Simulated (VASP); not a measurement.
# ZnF2 (P4_2/mnm) in VASP: dielectric tensor with r2SCAN

Aim: the dielectric tensor of ZnF2 with r2SCAN.

Program: VASP 6.6.1. These are calculated values, not measurements. Logs are shortened: lines on timing, memory, paths and dates and some standing lists are left out, and cuts for length are marked.

## (1) The cell of the first run

Symmetry: P4_2/mnm, No. 136, tetragonal system. Conventional cell: a = 4.703 Å, b = 4.703 Å, c = 3.127 Å, α = 90.00°, β = 90.00°, γ = 90.00°. Within 2.7 Å of Zn (site symmetry mmm) lie 6 F at 2.02 to 2.04 Å. F (site symmetry m2m) has 3 Zn at 2.02 to 2.04 Å and 1 F at 2.62 Å within 2.7 Å.

## (2) Dielectric tensor, r2SCAN

INCAR reads:

```
SYSTEM = ZnF2
  ALGO = Normal
  EDIFF = 1E-8
  ENCUT = 580
  GGA_COMPAT = .False.
  ISIF = 2
  ISMEAR = 0
  KPAR = 4
  LASPH = .True.
  LCALCEPS = .True.
  LCHARG = .False.
  LMIXTAU = .True.
  LREAL = .False.
  LWAVE = .False.
  METAGGA = R2SCAN
  NELM = 120
  PREC = Accurate
  SIGMA = 0.01
```

KPOINTS reads:

```
k-points
0
Gamma
  4 4 6
  0 0 0
```

POSCAR reads:

```
ZnF2
1.0
    4.7033622559      0.0000000000      0.0000000000
    0.0000000000      4.7033622559      0.0000000000
    0.0000000000      0.0000000000      3.1267882483
Zn F
2 4
Direct
    0.0000000000      0.0000000000      0.0000000000
    0.5000000000      0.5000000000      0.5000000000
    0.3031905506      0.3031905506      0.0000000000
    0.1968094494      0.8031905506      0.5000000000
    0.6968094494      0.6968094494      0.0000000000
    0.8031905506      0.1968094494      0.5000000000
```

Potentials or basis: VASP PAW PBE potentials, release 64 (Zn, F).

Command:

```bash
> cat potpaw_PBE.64/Zn/POTCAR potpaw_PBE.64/F/POTCAR > POTCAR
> mpirun -np 4 vasp_std > vasp.out
```

OUTCAR:

```text
SYSTEM = ZnF2
   EDIFF = 1E-8
   ENCUT = 580
   ISIF = 2
   ISMEAR = 0
   LASPH = .True.
   LREAL = .False.
   METAGGA = R2SCAN
   NELM = 120
   PREC = Accurate

 ion  position               nearest neighbor table
   1  0.000  0.000  0.000-   3 2.02   5 2.02   4 2.04   6 2.04   4 2.04   6 2.04
   2  0.500  0.500  0.500-   4 2.02   6 2.02   5 2.04   3 2.04   3 2.04   5 2.04
   3  0.303  0.303  0.000-   1 2.02   2 2.04   2 2.04
   4  0.197  0.803  0.500-   2 2.02   1 2.04   1 2.04
   5  0.697  0.697  0.000-   1 2.02   2 2.04   2 2.04
   6  0.803  0.197  0.500-   2 2.02   1 2.04   1 2.04

  LATTYP: Found a simple tetragonal cell.
 ALAT       =     4.7033622559
 C/A-ratio  =     0.6647985161

  Lattice vectors:

 A1 = (   4.7033622559,   0.0000000000,   0.0000000000)
 A2 = (   0.0000000000,   4.7033622559,   0.0000000000)
 A3 = (   0.0000000000,   0.0000000000,   3.1267882483)

Analysis of symmetry for initial positions (statically):
=====================================================================
 Subroutine PRICEL returns:
 Original cell was already a primitive cell.

 Routine SETGRP: Setting up the symmetry group for a
 simple tetragonal supercell.

 Subroutine GETGRP returns: Found 16 space group operations
 (whereof  8 operations were pure point group operations)
 out of a pool of 16 trial point group operations.

The static configuration has the point symmetry D_2h.
 The point group associated with its full space group is D_4h.

Analysis of symmetry for dynamics (positions and initial velocities):
=====================================================================
 Subroutine PRICEL returns:
 Original cell was already a primitive cell.

 Routine SETGRP: Setting up the symmetry group for a
 simple tetragonal supercell.

 Subroutine GETGRP returns: Found 16 space group operations
 (whereof  8 operations were pure point group operations)
 out of a pool of 16 trial point group operations.

The dynamic configuration has the point symmetry D_2h.
 The point group associated with its full space group is D_4h.

 Subroutine INISYM returns: Found 16 space group operations
 (whereof  8 operations are pure point group operations),
 and found     1 'primitive' translations

----------------------------------------------------------------------------------------

                                     Primitive cell

  volume of cell :      69.1696

  direct lattice vectors                    reciprocal lattice vectors
     4.703362256  0.000000000  0.000000000     0.212613859  0.000000000  0.000000000
     0.000000000  4.703362256  0.000000000     0.000000000  0.212613859  0.000000000
     0.000000000  0.000000000  3.126788248     0.000000000  0.000000000  0.319816988

  length of vectors
     4.703362256  4.703362256  3.126788248     0.212613859  0.212613859  0.319816988

  position of ions in fractional coordinates (direct lattice)
     0.000000000  0.000000000  0.000000000
     0.500000000  0.500000000  0.500000000
     0.303190551  0.303190551  0.000000000
     0.196809449  0.803190551  0.500000000
     0.696809449  0.696809449  0.000000000
     0.803190551  0.196809449  0.500000000

  ion indices of the primitive-cell ions
   primitive index   ion index
                 1           1
                 2           2
                 3           3
                 4           4
                 5           5
                 6           6

----------------------------------------------------------------------------------------

 KPOINTS: k-points

Automatic generation of k-mesh.
 Grid dimensions read from file:
 generate k-points for:    4    4    6

 Generating k-lattice:

  Cartesian coordinates                     Fractional coordinates (reciprocal lattice)
[... 53 lines left out ...]
   ISPIN  =      1    spin polarized calculation?
   LNONCOLLINEAR =      F non collinear calculations
   LSORBIT =      F    spin-orbit coupling
   LASPH  =      T    aspherical Exc in radial PAW
   ENCUT  =  580.0 eV  42.63 Ry    6.53 a.u.   9.24  9.24  6.14*2*pi/ulx,y,z
   NELM   =    120;   NELMIN=  2; NELMDL= -5     # of ELM steps
   EDIFF  = 0.1E-07   stopping-criterion for ELM
   LREAL  =      F    real-space projection
   EDIFFG = 0.1E-06   stopping-criterion for IOM
   NSW    =      0    number of steps for IOM
   IBRION =     -1    ionic relax: 0-MD 1-quasi-New 2-CG
   NFREE  =      0    steps in history (QN), initial steepest desc. (CG)
   ISIF   =      2    stress and relaxation
   ISYM   =      2    0-nonsym 1-usesym 2-fastsym
   POTIM  = 0.5000    time-step for ionic-motion
   TEBEG  =    0.0;   TEEND  =   0.0 temperature during run
   PSTRESS=    0.0 pullay stress
   NELECT =      52.0000    total number of electrons
   NUPDOWN=      -1.0000    fix difference up-down
   EMIN   =  10.00;   EMAX   =-10.00  energy-range for DOS
   EFERMI =   0.00;   METHOD = LEGACY
   ISMEAR =     0;   SIGMA  =   0.01  broadening in eV -4-tet -1-fermi 0-gaus
   EFERMI_NEDOS =   21; number of points for ismear=-14 and -15
   IALGO  =     38    algorithm
   IMIX   =      4    mixing-type and parameters
     AMIX     =   0.40;   BMIX     =  1.00
     AMIX_MAG =   1.60;   BMIX_MAG =  1.00
  volume/ion in A,a.u.               =      11.53        77.80
  Fermi-wavevector in a.u.,A,eV,Ry     =   1.488575  2.813000 30.148561  2.215857
  Thomas-Fermi vector in A             =   2.601593
   LORBIT       =      0    0 simple, 1 ext, 2 COOP (PROOUT), +10 PAW based schemes
   METAGGA = R2SCAN    functional components
   LHFCALC =     F    Hartree Fock is set to
   AEXX    =    0.0000 exact exchange contribution
   IVDW    =     0    specifies the selected vdW correction
   LEPSILON=     F    determine dielectric tensor
   LRPA    =     F    only Hartree local field effects (RPA)
   LRPA       =     F
 non-spin polarized calculation
 Gauss-broadening in eV      SIGMA  =   0.01
  energy-cutoff  :      580.00
  volume of cell :       69.17
 maximum number of plane-waves:      2224
 NGX is ok and might be reduce to    40

 Total electronic dipole moment: p[elc]=(     4.70336     4.70846     3.12679 ) |e| Angst

 number of electron      52.0000011 magnetization

 Free energy of the ion-electron system (eV)
  ---------------------------------------------------
  ext. energy  EPLUGINS =         0.00000000
  ---------------------------------------------------
  free energy    TOTEN  =       -45.64151794 eV

  energy without entropy =      -45.64151794  energy(sigma->0) =      -45.64151794

 E-fermi :  -1.5326     XC(G=0): -10.9701

 val. band max:       -1.6078427845   @ k =   0.0000   0.0000   0.0000
 cond. band min:   10000.0000000000   @ k =   0.0000   0.0000   0.0000
 fundamental gap:  10001.6078427845
 Fermi energy:        -1.5326326186

 k-point     1 :       0.0000    0.0000    0.0000
  band No.  band energies     occupation
      1     -24.7494      2.00000
      2     -24.0073      2.00000
      3     -24.0073      2.00000
      4     -23.9688      2.00000
      5      -7.9081      2.00000
      6      -7.0717      2.00000
[... 805 lines left out ...]
     30   10000.0000      0.00000
     31   10000.0000      0.00000

------------------------ aborting loop because EDIFF is reached ----------------------------------------

            Ionic dipole moment: p[ion]=(   -28.22017   -28.22017   -40.64825 ) |e| Angst

 Total electronic dipole moment: p[elc]=(    -4.70336     4.70336    -3.12134 ) |e| Angst

 MACROSCOPIC STATIC DIELECTRIC TENSOR (including local field effects)
 ------------------------------------------------------
           2.333536     0.000000     0.000000
           0.000000     2.333536     0.000000
           0.000000     0.000000     2.425729
 ------------------------------------------------------

 PIEZOELECTRIC TENSOR (including local field effects) (e Angst)
          XX          YY          ZZ          XY          YZ          ZX
  --------------------------------------------------------------------------------
  x     0.00000     0.00000     0.00000     0.00000     0.00000     0.00000
  y     0.00000     0.00000     0.00000     0.00000     0.00000     0.00000
  z     0.00000     0.00000     0.00000     0.00000     0.00000     0.00000

 PIEZOELECTRIC TENSOR (including local field effects) (C/m^2)
          XX          YY          ZZ          XY          YZ          ZX
  --------------------------------------------------------------------------------
  x     0.00000     0.00000     0.00000     0.00000     0.00000     0.00000
  y     0.00000     0.00000     0.00000     0.00000     0.00000     0.00000
  z     0.00000     0.00000     0.00000     0.00000     0.00000     0.00000

 BORN EFFECTIVE CHARGES (including local field effects) (in |e|, cummulative output)
 ---------------------------------------------------------------------------------
 ion    1
    1     2.18927     0.13586     0.00000
    2     0.13586     2.18927     0.00000
    3     0.00000     0.00000     2.35901
 ion    2
    1     2.18927    -0.13586     0.00000
    2    -0.13586     2.18927     0.00000
    3     0.00000     0.00000     2.35901
 ion    3
    1    -1.09463    -0.37929     0.00000
    2    -0.37929    -1.09463     0.00000
    3     0.00000     0.00000    -1.17950
 ion    4
    1    -1.09463     0.37929     0.00000
    2     0.37929    -1.09463     0.00000
    3     0.00000     0.00000    -1.17950
 ion    5
    1    -1.09463    -0.37929     0.00000
    2    -0.37929    -1.09463     0.00000
    3     0.00000     0.00000    -1.17950
 ion    6
    1    -1.09463     0.37929     0.00000
    2     0.37929    -1.09463     0.00000
    3     0.00000     0.00000    -1.17950

  FORCE on cell =-STRESS in cart. coord.  units (eV):
  Direction    XX          YY          ZZ          XY          YZ          ZX
  --------------------------------------------------------------------------------------
  -------------------------------------------------------------------------------------
  Total        0.1908488      0.1908488      0.2972212      0.0000000      0.0000000      0.0000000
  in kB        4.4206359      4.4206359      6.8845411      0.0000000      0.0000000      0.0000000
  external PRESSURE =       5.2419376 kB  Pullay stress =       0.0000000 kB

 VOLUME and BASIS-vectors are now :
 -----------------------------------------------------------------------------
  energy-cutoff  :      580.00
  volume of cell :       69.17
      direct lattice vectors                 reciprocal lattice vectors
     4.703362256  0.000000000  0.000000000     0.212613859  0.000000000  0.000000000
     0.000000000  4.703362256  0.000000000     0.000000000  0.212613859  0.000000000
     0.000000000  0.000000000  3.126788248     0.000000000  0.000000000  0.319816988

 POSITION                                       TOTAL-FORCE (eV/Angst)
 -----------------------------------------------------------------------------------
      0.00000      0.00000      0.00000         0.000000     -0.000000      0.000000
      2.35168      2.35168      1.56339         0.000000     -0.000000      0.000000
      1.42601      1.42601      0.00000        -0.010087     -0.010087     -0.000000
      0.92567      3.77770      1.56339         0.010087     -0.010087      0.000000
      3.27735      3.27735      0.00000         0.010087      0.010087      0.000000
      3.77770      0.92567      1.56339        -0.010087      0.010087      0.000000
 -----------------------------------------------------------------------------------
    total drift:                               -0.000000     -0.000000     -0.000000

  FREE ENERGIE OF THE ION-ELECTRON SYSTEM (eV)
  ---------------------------------------------------
  free  energy   TOTEN  =       -45.6415179404 eV

  energy  without entropy=      -45.6415179404  energy(sigma->0) =      -45.64151794
```

Wall time 41 min (4 MPI ranks of AMD EPYC 7R43 (Zen 3), shared host); peak memory 0.45 GiB.

What came out:

* Band gap on the k mesh: 4.22 eV
* Electronic dielectric tensor (diagonal): 2.33, 2.33, 2.43
* Born charges (mean of the diagonal): Zn +2.25; F -1.12 e

Electronic dielectric tensor:
```
2.33 0.00 0.00
0.00 2.33 0.00
0.00 0.00 2.43
```

Born effective charge tensors (e):
atom 1, Zn
```
2.19 0.14 0.00
0.14 2.19 0.00
0.00 0.00 2.36
```
atom 2, Zn
```
 2.19 -0.14  0.00
-0.14  2.19  0.00
 0.00  0.00  2.36
```
atom 3, F
```
-1.09 -0.38  0.00
-0.38 -1.09  0.00
 0.00  0.00 -1.18
```
atom 4, F
```
-1.09  0.38  0.00
 0.38 -1.09  0.00
 0.00  0.00 -1.18
```
atom 5, F
```
-1.09 -0.38  0.00
-0.38 -1.09  0.00
 0.00  0.00 -1.18
```
atom 6, F
```
-1.09  0.38  0.00
 0.38 -1.09  0.00
 0.00  0.00 -1.18
```

Dipole moments of the cell (e·Å, modulo the quantum): ionic -28.220, -28.220, -40.648; electronic -4.703, 4.703, -3.121

Caveat: the PAW data sets were made with another functional, which shifts forces and pressure a little.

The gap in the log of VASP goes by the Fermi energy; the results here count the filled bands.